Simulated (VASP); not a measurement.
# SiGe in VASP: a series of runs

The runs below take SiGe through single point, with PBE+D3(BJ), revPBE+D3(BJ).

Program: VASP 6.6.1. These are calculated values, not measurements. Logs are shortened: lines on timing, memory, paths and dates and some standing lists are left out, and cuts for length are marked.

## Step 1: The cell of the first run

The cell holds a slab with vacuum, 4 atoms: a = 3.921 Å, b = 3.921 Å, c = 18.676 Å, α = 90.00°, β = 90.00°, γ = 120.00°.

## Step 2: Single point, PBE+D3(BJ)

Contents of INCAR:

```
SYSTEM = SiGe
PREC     = Accurate       ! precision mode
ENCUT    = 410            ! plane-wave cutoff, eV
EDIFF    = 1E-6           ! SCF threshold, eV
ISMEAR   = 0              ! smearing method
SIGMA    = 0.1            ! smearing width, eV
LREAL    = .FALSE.        ! projectors in reciprocal space
LASPH    = .TRUE.         ! aspherical terms in the spheres
NELM     = 120            ! most SCF steps
ALGO     = Normal         ! electronic algorithm
ISIF     = 2              ! what is computed and relaxed
LWAVE    = .FALSE.        ! write WAVECAR
LCHARG   = .FALSE.        ! write CHGCAR
LDIPOL   = .TRUE.       
IDIPOL   = 3            
DIPOL    = 0.5 0.5 0.385
GGA      = PE             ! functional
IVDW     = 12             ! dispersion correction
NBANDS   = 26             ! bands
GGA_COMPAT= .FALSE.      
NELMDL   = -8
```

Contents of KPOINTS:

```
regular mesh
0
G
  9 9 1
  0 0 0
```

Contents of POSCAR:

```
SiGe
1.0
    3.9206516688      0.0000000000      0.0000000000
   -1.9603258344      3.3953839446      0.0000000000
    0.0000000000      0.0000000000     18.6760188852
Si Ge
2 2
Direct
    0.3333333333      0.6666666667      0.2724354411
    0.0000000000      1.0000000000      0.5288075015
    0.6666666667      0.3333333333      0.2409507094
    0.3333333333      0.6666666667      0.4973227699
```

Potentials or basis: VASP PAW PBE potentials, release 64 (Si, Ge_d).

Started as:

```
$ cat potpaw_PBE.64/Si/POTCAR potpaw_PBE.64/Ge_d/POTCAR > POTCAR
$ mpirun -np 1 vasp_std > vasp.out
```

OUTCAR:

```text
SYSTEM = SiGe
   PREC = Accurate
   ENCUT = 410
   EDIFF = 1E-6
   ISMEAR = 0
   LREAL = .FALSE.
   LASPH = .TRUE.
   NELM = 120
   ISIF = 2
   GGA = PE
   IVDW = 12
   NELMDL = -8
 IVDW          = 12

 ion  position               nearest neighbor table
   1  0.333  0.667  0.272-   3 2.34   3 2.34   3 2.34
   2  0.000  0.000  0.529-   4 2.34   4 2.34   4 2.34
   3  0.667  0.333  0.241-   1 2.34   1 2.34   1 2.34
   4  0.333  0.667  0.497-   2 2.34   2 2.34   2 2.34

  LATTYP: Found a hexagonal cell.
 ALAT       =     3.9206516688
 C/A-ratio  =     4.7634986382

  Lattice vectors:

 A1 = (   3.9206516688,   0.0000000000,   0.0000000000)
 A2 = (  -1.9603258344,   3.3953839446,   0.0000000000)
 A3 = (   0.0000000000,   0.0000000000,  18.6760188852)

Analysis of symmetry for initial positions (statically):
=====================================================================
 Subroutine PRICEL returns:
 Original cell was already a primitive cell.

 Routine SETGRP: Setting up the symmetry group for a
 hexagonal supercell.

 Subroutine GETGRP returns: Found  6 space group operations
 (whereof  6 operations were pure point group operations)
 out of a pool of 24 trial point group operations.

The static configuration has the point symmetry C_3v.

Analysis of symmetry for dynamics (positions and initial velocities):
=====================================================================
 Subroutine PRICEL returns:
 Original cell was already a primitive cell.

 Routine SETGRP: Setting up the symmetry group for a
 hexagonal supercell.

 Subroutine GETGRP returns: Found  6 space group operations
 (whereof  6 operations were pure point group operations)
 out of a pool of 24 trial point group operations.

The dynamic configuration has the point symmetry C_3v.

 Subroutine INISYM returns: Found  6 space group operations
 (whereof  6 operations are pure point group operations),
 and found     1 'primitive' translations

----------------------------------------------------------------------------------------

                                     Primitive cell

  volume of cell :     248.6174

  direct lattice vectors                    reciprocal lattice vectors
     3.920651669  0.000000000  0.000000000     0.255059639  0.147258751  0.000000000
    -1.960325834  3.395383945  0.000000000     0.000000000  0.294517503  0.000000000
     0.000000000  0.000000000 18.676018885     0.000000000  0.000000000  0.053544602

[... 75 lines left out ...]
   LREAL  =      F    real-space projection
   EDIFFG = 0.1E-04   stopping-criterion for IOM
   NSW    =      0    number of steps for IOM
   IBRION =     -1    ionic relax: 0-MD 1-quasi-New 2-CG
   NFREE  =      0    steps in history (QN), initial steepest desc. (CG)
   ISIF   =      2    stress and relaxation
   ISYM   =      2    0-nonsym 1-usesym 2-fastsym
   POTIM  = 0.5000    time-step for ionic-motion
   TEBEG  =    0.0;   TEEND  =   0.0 temperature during run
   PSTRESS=    0.0 pullay stress
   NELECT =      36.0000    total number of electrons
   NUPDOWN=      -1.0000    fix difference up-down
   EMIN   =  10.00;   EMAX   =-10.00  energy-range for DOS
[... 5 lines left out ...]
     AMIX     =   0.40;   BMIX     =  1.00
     AMIX_MAG =   1.60;   BMIX_MAG =  1.00
  volume/ion in A,a.u.               =      62.15       419.44
  Fermi-wavevector in a.u.,A,eV,Ry     =   0.859670  1.624541 10.055151  0.739033
  Thomas-Fermi vector in A             =   1.977060
   LORBIT       =      0    0 simple, 1 ext, 2 COOP (PROOUT), +10 PAW based schemes
   GGA     = PE    functional components
   LHFCALC =     F    Hartree Fock is set to
   AEXX    =    0.0000 exact exchange contribution
   IVDW    =    12    specifies the selected vdW correction
   LEPSILON=     F    determine dielectric tensor
   LRPA    =     F    only Hartree local field effects (RPA)
 non-spin polarized calculation
 Gauss-broadening in eV      SIGMA  =   0.10
  energy-cutoff  :      410.00
  volume of cell :      248.62
 maximum number of plane-waves:      4741
 NGX is ok and might be reduce to    28
   NGX = 13   NGY = 13   NGZ = 61

 dipolmoment           0.000000      0.000000     -0.008569 electrons x Angstroem

 number of electron      35.9999985 magnetization

 dipolmoment           0.000000      0.000000      0.008191 electrons x Angstroem

 Free energy of the ion-electron system (eV)
  ---------------------------------------------------
  ext. energy  EPLUGINS =         0.00000000
  ---------------------------------------------------
  free energy    TOTEN  =       -17.58744593 eV

  energy without entropy =      -17.58468993  energy(sigma->0) =      -17.58606793

 E-fermi :  -1.1600     XC(G=0):  -4.3698

 val. band max:       -1.1703800681   @ k =   0.3333   0.3333   0.0000
 cond. band min:      -1.1495267271   @ k =   0.3333   0.3333   0.0000
 fundamental gap:      0.0208533410
 Fermi energy:        -1.1599533976

 k-point     1 :       0.0000    0.0000    0.0000
  band No.  band energies     occupation
      1     -25.5623      2.00000
      2     -25.5517      2.00000
      3     -25.5297      2.00000
      4     -25.5297      2.00000
      5     -25.5204      2.00000
      6     -25.5204      2.00000
[... 337 lines left out ...]
     25       5.2996      0.00000
     26       5.3452      0.00000

------------------------ aborting loop because EDIFF is reached ----------------------------------------

 vacuum level on the upper side and lower side of the slab       (xc-potential included)        -0.057        -0.134

 Edisp (eV)   -0.84826

 E8    (eV) :    -0.3732

  FORCE on cell =-STRESS in cart. coord.  units (eV):
  Direction    XX          YY          ZZ          XY          YZ          ZX
  --------------------------------------------------------------------------------------
  -------------------------------------------------------------------------------------
  Total      -0.22363    -0.22363    -1.06515     0.00000    -0.00000     0.00000
  in kB      -1.44117    -1.44117    -6.86421     0.00000    -0.00000     0.00000
  external pressure =       -3.25 kB  Pullay stress =        0.00 kB

 VOLUME and BASIS-vectors are now :
 -----------------------------------------------------------------------------
  energy-cutoff  :      410.00
  volume of cell :      248.62
      direct lattice vectors                 reciprocal lattice vectors
     3.920651669  0.000000000  0.000000000     0.255059639  0.147258751  0.000000000
    -1.960325834  3.395383945  0.000000000     0.000000000  0.294517503  0.000000000
     0.000000000  0.000000000 18.676018885     0.000000000  0.000000000  0.053544602

 POSITION                                       TOTAL-FORCE (eV/Angst)
 -----------------------------------------------------------------------------------
     -0.00000      2.26359      5.08801         0.000000      0.000000      0.173563
      0.00000      0.00000      9.87602         0.000000     -0.000000     -0.040250
      1.96033      1.13179      4.50000        -0.000000     -0.000000      0.039310
     -0.00000      2.26359      9.28801         0.000000      0.000000     -0.172622
 -----------------------------------------------------------------------------------
    total drift:                               -0.000001     -0.000000     -0.000083

  FREE ENERGIE OF THE ION-ELECTRON SYSTEM (eV)
  ---------------------------------------------------
  free  energy   TOTEN  =       -18.4357014374 eV

  energy  without entropy=      -18.4329454414  energy(sigma->0) =      -18.43432344

 vacuum level on the upper side and lower side of the slab         3.361         3.306
```

Run time: 46 s. Hardware: 1 thread of Intel Xeon 6975P-C (Granite Rapids), shared host; peak memory 0.32 GiB.

What came out:

- Free energy: -18.4357 eV
- Largest force: 0.174 eV/Å
- Band gap on the k mesh: 0.02 eV, direct
- Dispersion energy per atom: -0.212 eV

Forces in eV/Å, atoms in the order of the input:
```
Si   0.000  0.000  0.174
Si   0.000  0.000 -0.040
Ge   0.000  0.000  0.039
Ge   0.000  0.000 -0.173
```

## Step 3: Single point, PBE+D3(BJ)

Contents of INCAR:

```
PREC = Accurate
ENCUT = 410
EDIFF = 1E-6
ISMEAR = 0
SIGMA = 0.1
LREAL = False
LASPH = True
NELM = 120
ALGO = Normal
ISIF = 2
LWAVE = False
LCHARG = True
LDIPOL = True
IDIPOL = 3
DIPOL = 0.5 0.5 0.385
GGA = PE
IVDW = 12
LELF = True
LVHAR = True
LVACPOTAV = True
NBANDS = 26
GGA_COMPAT = False
NELMDL = -8
```

Contents of KPOINTS:

```
Automatic mesh
0
Gamma
  9 9 1
```

Contents of POSCAR:

```
SiGe
1.0
    3.9206516688      0.0000000000      0.0000000000
   -1.9603258344      3.3953839446      0.0000000000
    0.0000000000      0.0000000000     18.6760188852
Si Ge
2 2
Direct
    0.3333333333      0.6666666667      0.2724354411
    0.3333333333      1.6666666667      0.5288075015
    0.6666666667      0.3333333333      0.2409507094
    0.6666666667      1.3333333333      0.4973227699
```

Potentials or basis: VASP PAW PBE potentials, release 64 (Si, Ge_d).

Started as:

```
$ cat potpaw_PBE.64/Si/POTCAR potpaw_PBE.64/Ge_d/POTCAR > POTCAR
$ mpirun -np 1 vasp_std > vasp.out
```

OUTCAR:

```text
PREC = Accurate
   ENCUT = 410
   EDIFF = 1E-6
   ISMEAR = 0
   LREAL = False
   LASPH = True
   NELM = 120
   ISIF = 2
   GGA = PE
   IVDW = 12
   NELMDL = -8
 IVDW          = 12

 ion  position               nearest neighbor table
   1  0.333  0.667  0.272-   3 2.34   3 2.34   3 2.34
   2  0.333  0.667  0.529-   4 2.34   4 2.34   4 2.34
   3  0.667  0.333  0.241-   1 2.34   1 2.34   1 2.34
   4  0.667  0.333  0.497-   2 2.34   2 2.34   2 2.34

  LATTYP: Found a hexagonal cell.
 ALAT       =     3.9206516688
 C/A-ratio  =     4.7634986382

  Lattice vectors:

 A1 = (   3.9206516688,   0.0000000000,   0.0000000000)
 A2 = (  -1.9603258344,   3.3953839446,   0.0000000000)
 A3 = (   0.0000000000,   0.0000000000,  18.6760188852)

Analysis of symmetry for initial positions (statically):
=====================================================================
 Subroutine PRICEL returns:
 Original cell was already a primitive cell.

 Routine SETGRP: Setting up the symmetry group for a
 hexagonal supercell.

 Subroutine GETGRP returns: Found  6 space group operations
 (whereof  6 operations were pure point group operations)
 out of a pool of 24 trial point group operations.
[... 160 lines left out ...]
 cond. band min:      -0.9219168558   @ k =   0.3333   0.3333   0.0000
 fundamental gap:      0.4777864042
 Fermi energy:        -1.1622765896

 k-point     1 :       0.0000    0.0000    0.0000
  band No.  band energies     occupation
      1     -25.5627      2.00000
      2     -25.5489      2.00000
      3     -25.5312      2.00000
      4     -25.5312      2.00000
      5     -25.5160      2.00000
      6     -25.5160      2.00000
[... 337 lines left out ...]
     25       5.1711      0.00000
     26       5.3514      0.00000

------------------------ aborting loop because EDIFF is reached ----------------------------------------

 Edisp (eV)   -0.84941

 E8    (eV) :    -0.3740

  FORCE on cell =-STRESS in cart. coord.  units (eV):
  Direction    XX          YY          ZZ          XY          YZ          ZX
  --------------------------------------------------------------------------------------
  -------------------------------------------------------------------------------------
  Total      -0.30059    -0.30059    -0.65419     0.00000     0.00000     0.00000
  in kB      -1.93712    -1.93712    -4.21580     0.00000     0.00000     0.00000
  external pressure =       -2.70 kB  Pullay stress =        0.00 kB

 VOLUME and BASIS-vectors are now :
 -----------------------------------------------------------------------------
  energy-cutoff  :      410.00
  volume of cell :      248.62
      direct lattice vectors                 reciprocal lattice vectors
     3.920651669  0.000000000  0.000000000     0.255059639  0.147258751  0.000000000
    -1.960325834  3.395383945  0.000000000     0.000000000  0.294517503  0.000000000
     0.000000000  0.000000000 18.676018885     0.000000000  0.000000000  0.053544602

 POSITION                                       TOTAL-FORCE (eV/Angst)
 -----------------------------------------------------------------------------------
     -0.00000      2.26359      5.08801         0.000000     -0.000000      0.085290
     -0.00000      2.26359      9.87602         0.000000     -0.000000     -0.032177
      1.96033      1.13179      4.50000        -0.000000      0.000000      0.031756
      1.96033      1.13179      9.28801        -0.000000     -0.000000     -0.084869
 -----------------------------------------------------------------------------------
    total drift:                               -0.000004      0.000002     -0.000132

  FREE ENERGIE OF THE ION-ELECTRON SYSTEM (eV)
  ---------------------------------------------------
  free  energy   TOTEN  =       -18.3963774607 eV

  energy  without entropy=      -18.3963621819  energy(sigma->0) =      -18.39636982

 vacuum level on the upper side and lower side of the slab         3.458         3.326
```

Run time: 46 s. Hardware: 1 thread of Intel Xeon 6975P-C (Granite Rapids), shared host; peak memory 0.31 GiB.

Results:

```
Free energy                : -18.3964 eV
Largest force              : 0.085 eV/Å
Band gap on the k mesh     : 0.48 eV, direct
Dispersion energy per atom : -0.212 eV
```

Forces on the atoms (eV/Å):
```
Si   0.000  0.000  0.085
Si   0.000  0.000 -0.032
Ge   0.000  0.000  0.032
Ge   0.000  0.000 -0.085
```

Levels at points of the mesh, in eV from the valence-band top:
```
           k point  band 15  band 16  band 17  band 18  band 19  band 20  band 21  band 22
(0.00, 0.00, 0.00)    -0.57    -0.57    -0.53    -0.53     1.48     1.53     2.36     3.50
```

## Step 4: Single point, PBE+D3(BJ)

Edit INCAR of step 3 so:

```diff
@@ -11,3 +11,3 @@
 LWAVE = False
-LCHARG = True
+LCHARG = False
 LDIPOL = True
@@ -17,5 +17,2 @@
 IVDW = 12
-LELF = True
-LVHAR = True
-LVACPOTAV = True
 NBANDS = 26
```

KPOINTS is that of step 3.

Contents of POSCAR:

```
SiGe
1.0
    3.9206516688      0.0000000000      0.0000000000
   -1.9603258344      3.3953839446      0.0000000000
    0.0000000000      0.0000000000     18.6760188852
Si Ge
2 2
Direct
    0.3333333333      0.6666666667      0.2724354411
    0.6666666667      1.3333333333      0.5288075015
    0.6666666667      0.3333333333      0.2409507094
    1.0000000000      1.0000000000      0.4973227699
```

Started as:

```
$ cat potpaw_PBE.64/Si/POTCAR potpaw_PBE.64/Ge_d/POTCAR > POTCAR
$ mpirun -np 1 vasp_std > vasp.out
```

It took 44 s on 1 thread of Intel Xeon 6975P-C (Granite Rapids), shared host; peak memory 0.32 GiB.

It converged, with:

```
Free energy                : -18.4000 eV
Largest force              : 0.096 eV/Å
Band gap on the k mesh     : 0.01 eV, direct
Dispersion energy per atom : -0.212 eV
```

Forces on the atoms (eV/Å):
```
Si   0.000  0.000  0.095
Si   0.000  0.000 -0.048
Ge   0.000  0.000  0.049
Ge   0.000  0.000 -0.096
```

Levels at points of the mesh, in eV from the valence-band top:
```tsv
k point	band 16	band 17	band 18	band 19	band 20	band 21
(0.00, 0.00, 0.00)	-0.77	-0.76	-0.76	1.29	1.32	2.12
```

## Step 5: Single point, revPBE+D3(BJ)

Contents of INCAR:

```
PREC     = Accurate       # precision mode
ENCUT    = 410            # plane-wave cutoff, eV
EDIFF    = 1E-6           # SCF threshold, eV
ISMEAR   = 0              # smearing method
SIGMA    = 0.1            # smearing width, eV
LREAL    = False          # projectors in reciprocal space
LASPH    = True           # aspherical terms in the spheres
NELM     = 120            # most SCF steps
ALGO     = Normal         # electronic algorithm
ISIF     = 2              # what is computed and relaxed
LWAVE    = False          # write WAVECAR
LCHARG   = False          # write CHGCAR
LDIPOL   = True         
IDIPOL   = 3            
DIPOL    = 0.5 0.5 0.385
GGA      = RE             # functional
IVDW     = 12             # dispersion correction
NBANDS   = 26             # bands
GGA_COMPAT= False        
NELMDL   = -8
```

KPOINTS is that of step 4.

Contents of POSCAR:

```
SiGe
1.0
    3.9206516688      0.0000000000      0.0000000000
   -1.9603258344      3.3953839446      0.0000000000
    0.0000000000      0.0000000000     18.6760188852
Si Ge
2 2
Direct
    0.3333333333      0.6666666667      0.2724354411
    0.0000000000      1.0000000000      0.5288075015
    0.6666666667      0.3333333333      0.2409507094
    0.3333333333      0.6666666667      0.4973227699
```

Started as:

```
$ cat potpaw_PBE.64/Si/POTCAR potpaw_PBE.64/Ge_d/POTCAR > POTCAR
$ mpirun -np 1 vasp_std > vasp.out
```

Run time: 54 s. Hardware: 1 thread of Intel Xeon 6975P-C (Granite Rapids), shared host; peak memory 0.32 GiB.

Results (log left out):

| Item | Value |
| --- | --- |
| Free energy | -18.4240 eV |
| Largest force | 0.249 eV/Å |
| Band gap on the k mesh | 0.02 eV, direct |
| Dispersion energy per atom | -0.416 eV |

Forces in eV/Å, atoms in the order of the input:
```
Si   0.000  0.000  0.247
Si   0.000  0.000 -0.027
Ge   0.000  0.000  0.029
Ge   0.000  0.000 -0.249
```

Levels at points of the mesh, in eV from the valence-band top:
| k point | band 16 | band 17 | band 18 | band 19 | band 20 | band 21 |
| --- | --- | --- | --- | --- | --- | --- |
| (0.00, 0.00, 0.00) | -0.80 | -0.77 | -0.77 | 1.33 | 1.37 | 2.14 |

Caveat: the PAW data sets were made with another functional, which shifts forces and pressure a little.
